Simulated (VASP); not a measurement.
A run of VASP 6.6.1:

INCAR

```
SYSTEM = Ni
PREC = Accurate
ENCUT = 520
EDIFF = 1E-6
ISMEAR = 1
SIGMA = 0.15
LREAL = .False.
LASPH = .True.
NELM = 150
ALGO = Normal
ISIF = 2
LWAVE = .False.
LCHARG = .True.
ISPIN = 2
MAGMOM = 1.5
LORBIT = 11
LMAXMIX = 4
GGA = PE
LELF = .True.
LVHAR = .True.
NBANDS = 15
```

The input KPOINTS:

```
regular mesh
0
Gamma
  18 18 18
  0 0 0
```

Contents of POSCAR:

```
Ni
1.0
   -1.4009198426      1.4009198426      1.4009198426
    1.4009198426     -1.4009198426      1.4009198426
    1.4009198426      1.4009198426     -1.4009198426
Ni
1
Direct
    0.0000000000      0.0000000000      0.0000000000
```

Potentials or basis: VASP PAW PBE potentials, release 64 (Ni).

Run with:

```console
$ cat potpaw_PBE.64/Ni/POTCAR > POTCAR
$ mpirun -np 1 vasp_std > vasp.out
```

Hardware: 1 thread of AMD EPYC 7R13 Processor (Zen 3), with other jobs on the host.

Estimate the wall time of this run.

It took 46 s on 1 thread of AMD EPYC 7R13 Processor (Zen 3), with other jobs on the host, peak memory 0.13 GiB. Counts: scf iterations 12, k points 195.
